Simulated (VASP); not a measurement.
# CdGa15N15 (a cell with a defect) in VASP: single point with PBE

Aim: the single point of CdGa15N15 (a cell with a defect) with PBE.

Everything below comes from runs of VASP 6.6.1. Logs are shortened: lines on timing, memory, paths and dates and some standing lists are left out, and cuts for length are marked.

## (1) The cell of the first run

The cell holds a defect, 31 atoms: a = 6.437 Å, b = 6.437 Å, c = 10.487 Å, α = 90.00°, β = 90.00°, γ = 120.00°.

## (2) Single point, PBE, collinear spin

The input, INCAR:

```
PREC = Accurate
ENCUT = 520
EDIFF = 1E-6
ISMEAR = 0
SIGMA = 0.01
LREAL = Auto
LASPH = T
NELM = 150
ALGO = Normal
ISIF = 2
LWAVE = F
LCHARG = F
ISPIN = 2
MAGMOM = 0.04 0 0 0 0 0.07 0 0 0 0 0 0 0 0 0 0.04 0 0 0.06 0 0.01 0.07 0 0.05 0.01 0.01 0.02 0.01 0 0 0.04
LORBIT = 11
NUPDOWN = 1.0
GGA = PE
NBANDS = 166
NELECT = 283.0
```

The input, KPOINTS:

```
Automatic mesh
0
Gamma
  1 1 1
  0.25 0.25 0.25
```

The input, POSCAR:

```
CdGa15N15
1.0
    6.4372426888      0.0000000007      0.0000000000
   -3.2186213488      5.5748157007      0.0000000000
    0.0000000000      0.0000000000     10.4870679900
Ga N Cd
15 15 1
Direct
    0.3548341925      0.1932350135      0.2527852778
    0.1627191445      0.3310427210      0.4965076076
    0.3287697532      0.1584639212      0.7519243821
    0.1673765429      0.3381443424      0.9986971949
    0.3412863966      0.6754675558      0.2509478058
    0.1626148465      0.8361785078      0.5049333596
    0.3340647168      0.6618217601      0.7491918780
    0.1695063182      0.8397201914      1.0018798857
    0.8429096663      0.1697382607      0.2478442883
    0.8286140557      0.1633799396      0.7456777000
    0.6706522192      0.3376748142      0.9963498568
    0.8449779028      0.6752771522      0.2524507986
    0.6744928321      0.8309608930      0.4962188951
    0.8273240765      0.6579410038      0.7496005368
    0.6687620721      0.8368753583      0.9994978010
    0.1745151110      0.3447854308      0.1849866631
    0.3336693668      0.1708286133      0.9406352684
    0.1643793888      0.3278736801      0.6873485196
    0.3367036380      0.6674417791      0.4391127308
    0.1809504555      0.8508865803      0.1909324574
    0.3358981097      0.6711773016      0.9386016998
    0.1610124425      0.8226733055      0.6968488578
    0.8419152773      0.1576932554      0.4324316866
    0.6854486872      0.3439752940      0.1827249309
    0.8357751831      0.1681303774      0.9359538503
    0.6580478833      0.3268114845      0.6970354549
    0.8428113265      0.6762968552      0.4350319623
    0.6724065764      0.8371766469      0.1860155962
    0.8366313257      0.6721120319      0.9396847561
    0.6656233686      0.8293496926      0.6874296590
    0.5801572227      0.2858612691      0.4822910520
```

Potentials or basis: VASP PAW PBE potentials, release 64 (Ga_d, N, Cd).

Launch:

```sh
> cat potpaw_PBE.64/Ga_d/POTCAR potpaw_PBE.64/N/POTCAR potpaw_PBE.64/Cd/POTCAR > POTCAR
> mpirun -np 1 vasp_std > vasp.out
```

OUTCAR:

```text
PREC = Accurate
   ENCUT = 520
   EDIFF = 1E-6
   ISMEAR = 0
   LREAL = Auto
   LASPH = T
   NELM = 150
   ISIF = 2
   ISPIN = 2
   LORBIT = 11
   NUPDOWN = 1.0
   GGA = PE
   NELECT = 283.0

 ion  position               nearest neighbor table
   1  0.355  0.193  0.253-  16 1.98  24 1.99  20 2.02  31 2.72
   2  0.163  0.331  0.497-  23 1.91  19 1.97  18 2.00  31 2.85
   3  0.329  0.158  0.752-  26 1.92  22 1.96  17 1.98  18 1.98  31 3.16
   4  0.167  0.338  0.999-  16 1.95  17 1.96  21 1.96  25 1.96
   5  0.341  0.675  0.251-  28 1.97  16 1.97  19 1.97  20 1.98
   6  0.163  0.836  0.505-  27 1.93  22 2.01  19 2.03  31 2.81
   7  0.334  0.662  0.749-  22 1.94  30 1.96  18 1.97  21 1.99
   8  0.170  0.840  0.002-  17 1.95  29 1.97  21 1.98  20 1.98
   9  0.843  0.170  0.248-  23 1.94  16 1.96  28 1.96  24 1.97  31 3.28
  10  0.829  0.163  0.746-  26 1.93  30 1.96  18 1.97  25 2.00
  11  0.671  0.338  0.996-  24 1.96  29 1.96  17 1.97  25 1.97
  12  0.845  0.675  0.252-  27 1.91  20 1.98  24 1.99  28 1.99  31 3.28
  13  0.674  0.831  0.496-  27 1.91  23 1.94  19 1.98  30 2.01  31 3.25  31 3.28
  14  0.827  0.658  0.750-  26 1.93  22 1.94  30 1.97  29 2.00
  15  0.669  0.837  0.999-  28 1.96  29 1.96  21 1.96  25 1.96
  16  0.175  0.345  0.185-   4 1.95   9 1.96   5 1.97   1 1.98
  17  0.334  0.171  0.941-   8 1.95   4 1.96  11 1.97   3 1.98
  18  0.164  0.328  0.687-  10 1.97   7 1.97   3 1.98   2 2.00
  19  0.337  0.667  0.439-   2 1.97   5 1.97  13 1.98   6 2.03
[... 9 lines left out ...]
  29  0.837  0.672  0.940-  11 1.96  15 1.96   8 1.97  14 2.00
  30  0.666  0.829  0.687-   7 1.96  10 1.96  14 1.97  13 2.01
  31  0.580  0.286  0.482-  27 2.27  23 2.28  26 2.29   1 2.72   6 2.81   2 2.85   3 3.16  13 3.25
                            12 3.28   9 3.28  13 3.28

  LATTYP: Found a hexagonal cell.
 ALAT       =     6.4372426888
 C/A-ratio  =     1.6291242224

  Lattice vectors:

 A1 = (   6.4372426888,   0.0000000007,   0.0000000000)
 A2 = (  -3.2186213488,   5.5748157007,   0.0000000000)
 A3 = (   0.0000000000,   0.0000000000,  10.4870679900)

Analysis of symmetry for initial positions (statically):
=====================================================================
 Subroutine PRICEL returns:
 Original cell was already a primitive cell.

 Routine SETGRP: Setting up the symmetry group for a
 hexagonal supercell.

 Subroutine GETGRP returns: Found  1 space group operations
 (whereof  1 operations were pure point group operations)
 out of a pool of 24 trial point group operations.

The static configuration has the point symmetry C_1 .

Analysis of symmetry for dynamics (positions and initial velocities):
=====================================================================
 Subroutine PRICEL returns:
 Original cell was already a primitive cell.

 Routine SETGRP: Setting up the symmetry group for a
 hexagonal supercell.

 Subroutine GETGRP returns: Found  1 space group operations
 (whereof  1 operations were pure point group operations)
 out of a pool of 24 trial point group operations.

The dynamic configuration has the point symmetry C_1 .

Analysis of structural, dynamic, and magnetic symmetry:
=====================================================================
 Subroutine PRICEL returns:
 Original cell was already a primitive cell.

 Routine SETGRP: Setting up the symmetry group for a
 hexagonal supercell.

 Subroutine GETGRP returns: Found  1 space group operations
 (whereof  1 operations were pure point group operations)
 out of a pool of 24 trial point group operations.

The overall configuration has the point symmetry C_1 .

 Subroutine INISYM returns: Found  1 space group operations
 (whereof  1 operations are pure point group operations),
 and found     1 'primitive' translations

----------------------------------------------------------------------------------------

                                     Primitive cell

  volume of cell :     376.3436

  direct lattice vectors                    reciprocal lattice vectors
     6.437242689  0.000000001  0.000000000     0.155346015  0.089689064  0.000000000
    -3.218621349  5.574815701  0.000000000    -0.000000000  0.179378127  0.000000000
     0.000000000  0.000000000 10.487067990     0.000000000  0.000000000  0.095355537

  length of vectors
     6.437242689  6.437242693 10.487067990     0.179378127  0.179378127  0.095355537

  position of ions in fractional coordinates (direct lattice)
     0.354834193  0.193235014  0.252785278
[... 88 lines left out ...]

 Found      6 irreducible k-points:

 Following reciprocal coordinates:
            Coordinates               Weight
  0.250000  0.250000  0.250000      2.000000
 -0.250000  0.500000  0.250000      2.000000
  0.500000  0.250000  0.250000      2.000000
 -0.250000 -0.250000  0.250000      2.000000
  0.250000  0.500000  0.250000      2.000000
  0.500000 -0.250000  0.250000      2.000000
   k-points           NKPTS =      6   k-points in BZ     NKDIM =      6   number of bands    NBANDS=    166
   number of dos      NEDOS =    301   number of ions     NIONS =     31
   total plane-waves  NPLWV = 184320
   dimension x,y,z NGX =    48 NGY =   48 NGZ =   80
   dimension x,y,z NGXF=    96 NGYF=   96 NGZF=  160
   ions per type =              15  15   1
   NGX,Y,Z   is equivalent  to a cutoff of  12.40, 12.40, 12.68 a.u.
   NGXF,Y,Z  is equivalent  to a cutoff of  24.79, 24.79, 25.36 a.u.
 SYSTEM =  unknown system
   PREC   = accura    normal or accurate (medium, high low for compatibility)
   ISTART =      0    job   : 0-new  1-cont  2-samecut
   ICHARG =      2    charge: 1-file 2-atom 10-const
   ISPIN  =      2    spin polarized calculation?
   LNONCOLLINEAR =      F non collinear calculations
   LSORBIT =      F    spin-orbit coupling
   LASPH  =      T    aspherical Exc in radial PAW
   ENCUT  =  520.0 eV  38.22 Ry    6.18 a.u.  11.97 11.97 19.50*2*pi/ulx,y,z
   NELM   =    150;   NELMIN=  2; NELMDL= -5     # of ELM steps
   EDIFF  = 0.1E-05   stopping-criterion for ELM
   LREAL  =      T    real-space projection
   EDIFFG = 0.1E-04   stopping-criterion for IOM
   NSW    =      0    number of steps for IOM
   IBRION =     -1    ionic relax: 0-MD 1-quasi-New 2-CG
   NFREE  =      0    steps in history (QN), initial steepest desc. (CG)
   ISIF   =      2    stress and relaxation
   ISYM   =      2    0-nonsym 1-usesym 2-fastsym
   POTIM  = 0.5000    time-step for ionic-motion
   TEBEG  =    0.0;   TEEND  =   0.0 temperature during run
   PSTRESS=    0.0 pullay stress
   NELECT =     283.0000    total number of electrons
   NUPDOWN=       1.0000    fix difference up-down
   EMIN   =  10.00;   EMAX   =-10.00  energy-range for DOS
   EFERMI =   0.00;   METHOD = LEGACY
   ISMEAR =     0;   SIGMA  =   0.01  broadening in eV -4-tet -1-fermi 0-gaus
   EFERMI_NEDOS =   21; number of points for ismear=-14 and -15
   IALGO  =     38    algorithm
   IMIX   =      4    mixing-type and parameters
     AMIX     =   0.40;   BMIX     =  1.00
     AMIX_MAG =   1.60;   BMIX_MAG =  1.00
  volume/ion in A,a.u.               =      12.14        81.93
  Fermi-wavevector in a.u.,A,eV,Ry     =   1.488706  2.813246 30.153834  2.216244
  Thomas-Fermi vector in A             =   2.601707
   LORBIT       =     11    0 simple, 1 ext, 2 COOP (PROOUT), +10 PAW based schemes
   GGA     = PE    functional components
   LHFCALC =     F    Hartree Fock is set to
   AEXX    =    0.0000 exact exchange contribution
   IVDW    =     0    specifies the selected vdW correction
   LEPSILON=     F    determine dielectric tensor
   LRPA    =     F    only Hartree local field effects (RPA)
 spin polarized calculation
 Gauss-broadening in eV      SIGMA  =   0.01
  energy-cutoff  :      520.00
  volume of cell :      376.34
 maximum number of plane-waves:     10144
   NGX = 23   NGY = 23   NGZ = 39

 number of electron     283.0000047 magnetization       0.9999928

 Free energy of the ion-electron system (eV)
  ---------------------------------------------------
  ext. energy  EPLUGINS =         0.00000000
  ---------------------------------------------------
  free energy    TOTEN  =      -176.03968496 eV

  energy without entropy =     -176.03968496  energy(sigma->0) =     -176.03968496

 E-fermi :   4.9396     XC(G=0): -11.5188

 val. band max:        7.2174332762   @ k =   0.5000  -0.2500   0.2500
 cond. band min:       7.3029931128   @ k =   0.2500   0.5000   0.2500
 fundamental gap:      0.0855598366
 Fermi energy:         7.3001497958

 spin component 1

 k-point     1 :       0.2500    0.2500    0.2500
  band No.  band energies     occupation
      1     -10.6975      1.00000
      2     -10.4667      1.00000
      3     -10.4466      1.00000
      4     -10.3826      1.00000
      5     -10.3000      1.00000
      6     -10.2801      1.00000
[... 925 lines left out ...]
    152      10.5301      0.00000
    153      10.6176      0.00000
 Fermi energy:         4.9396070123

 spin component 2

 k-point     1 :       0.2500    0.2500    0.2500
  band No.  band energies     occupation
      1     -10.6804      1.00000
      2     -10.4442      1.00000
      3     -10.4286      1.00000
      4     -10.3703      1.00000
      5     -10.2783      1.00000
      6     -10.2660      1.00000
[... 925 lines left out ...]
    152      10.5818      0.00000
    153      10.6524      0.00000
 [bands above 153 left out]

------------------------ aborting loop because EDIFF is reached ----------------------------------------

  FORCE on cell =-STRESS in cart. coord.  units (eV):
  Direction    XX          YY          ZZ          XY          YZ          ZX
  --------------------------------------------------------------------------------------
  -------------------------------------------------------------------------------------
  Total        9.5235010     12.2188919     19.2100232     -1.1871502     -3.2573419     -1.6733152
  in kB       40.5436398     52.0185117     81.7812964     -5.0539598    -13.8672215     -7.1236709
  external PRESSURE =      58.1144826 kB  Pullay stress =       0.0000000 kB

 VOLUME and BASIS-vectors are now :
 -----------------------------------------------------------------------------
  energy-cutoff  :      520.00
  volume of cell :      376.34
      direct lattice vectors                 reciprocal lattice vectors
     6.437242689  0.000000001  0.000000000     0.155346015  0.089689064  0.000000000
    -3.218621349  5.574815701  0.000000000    -0.000000000  0.179378127  0.000000000
     0.000000000  0.000000000 10.487067990     0.000000000  0.000000000  0.095355537

 POSITION                                       TOTAL-FORCE (eV/Angst)
 -----------------------------------------------------------------------------------
      1.66220      1.07725      2.65098        -0.136544     -0.226753     -0.011989
     -0.01804      1.84550      5.20691         0.056909      0.109394     -0.097866
      1.60634      0.88341      7.88548        -0.057376      0.118517      0.018660
     -0.01092      1.88509     10.47341         0.070956     -0.033696     -0.031598
      0.02287      3.76561      2.63171        -0.114964      0.047362      0.077825
     -1.64455      4.66154      5.29527         0.381653     -0.147235     -0.145299
[... 23 lines left out ...]
      1.61542      4.62347      7.20912         0.039691     -0.038804      0.045563
      2.81453      1.59362      5.05782        -0.048557     -0.096768      0.098625
 -----------------------------------------------------------------------------------
    total drift:                               -0.002236      0.004751     -0.001439

  FREE ENERGIE OF THE ION-ELECTRON SYSTEM (eV)
  ---------------------------------------------------
  free  energy   TOTEN  =      -176.0396849623 eV

  energy  without entropy=     -176.0396849623  energy(sigma->0) =     -176.03968496

 total charge

# of ion       s       p       d       tot
------------------------------------------
    1        0.850   0.798  10.088  11.736
    2        0.830   0.804  10.115  11.749
    3        0.801   0.883  10.174  11.858
    4        0.801   0.887  10.172  11.859
    5        0.795   0.865  10.161  11.821
    6        0.867   0.790  10.091  11.748
[... 23 lines left out ...]
   30        1.235   2.485   0.000   3.720
   31        0.457   0.399   9.541  10.397
--------------------------------------------------
tot         31.192  50.540 161.863 243.594

 magnetization (x)

# of ion       s       p       d       tot
------------------------------------------
    1        0.046   0.051   0.006   0.103
    2        0.028   0.024   0.006   0.058
    3       -0.001  -0.001   0.000  -0.002
    4        0.003   0.004   0.001   0.007
    5       -0.001  -0.000   0.000  -0.001
    6        0.090   0.076   0.003   0.170
[... 23 lines left out ...]
   30        0.000   0.002   0.000   0.002
   31        0.001   0.021   0.031   0.053
--------------------------------------------------
tot          0.230   0.377   0.052   0.660
```

Wall time 32 min (1 thread of Intel Xeon Platinum 8259CL at 2.50GHz (Skylake/Cascade Lake), shared host); peak memory 0.86 GiB.

Results:

* Free energy: -176.0397 eV
* Largest force: 0.434 eV/Å
* Net moment: 1.00 μB per cell
* Site moments: Ga +0.10, +0.06, -0.00, +0.01, +0.17, +0.00 (each value once); N +0.03, +0.00, +0.01, +0.05, +0.02, +0.04 (each value once); Cd +0.05 μB
* Valence electrons inside the program's atomic spheres: Ga 11.74, 11.75, 11.86, 11.82, 11.84, 11.85, 11.87 (each value once); N 3.73, 3.71, 3.70, 3.72 (each value once); Cd 10.40

Forces on the atoms (eV/Å):
```
Ga  -0.137 -0.227 -0.012
Ga   0.057  0.109 -0.098
Ga  -0.057  0.119  0.019
Ga   0.071 -0.034 -0.032
Ga  -0.115  0.047  0.078
Ga   0.382 -0.147 -0.145
Ga  -0.006 -0.001 -0.013
Ga   0.050 -0.031  0.019
Ga  -0.012  0.000  0.175
Ga  -0.060  0.057  0.002
Ga   0.035 -0.028 -0.023
Ga   0.022  0.122 -0.245
Ga  -0.271  0.155  0.005
Ga  -0.084 -0.011  0.039
Ga   0.061 -0.033 -0.013
N    0.036 -0.009  0.013
N    0.011 -0.029 -0.009
N    0.022  0.002  0.134
N   -0.129  0.062  0.067
N   -0.005 -0.052 -0.065
N   -0.027 -0.011 -0.013
N   -0.059  0.047 -0.225
N    0.091 -0.093 -0.059
N   -0.090  0.096  0.087
N   -0.004  0.009  0.081
N    0.023 -0.043  0.035
N    0.146  0.086  0.043
N    0.055 -0.029  0.033
N    0.001  0.003 -0.021
N    0.040 -0.039  0.046
Cd  -0.049 -0.097  0.099
```

Caveat: the k points lie up to 0.56 Å⁻¹ apart; the cell carries a net charge on a neutralising background, which shifts energy and pressure; the cell is charged against a uniform background, so pressure and absolute levels hang on convention; the total moment is fixed, so each spin has its own Fermi level and the state may be an excited one.
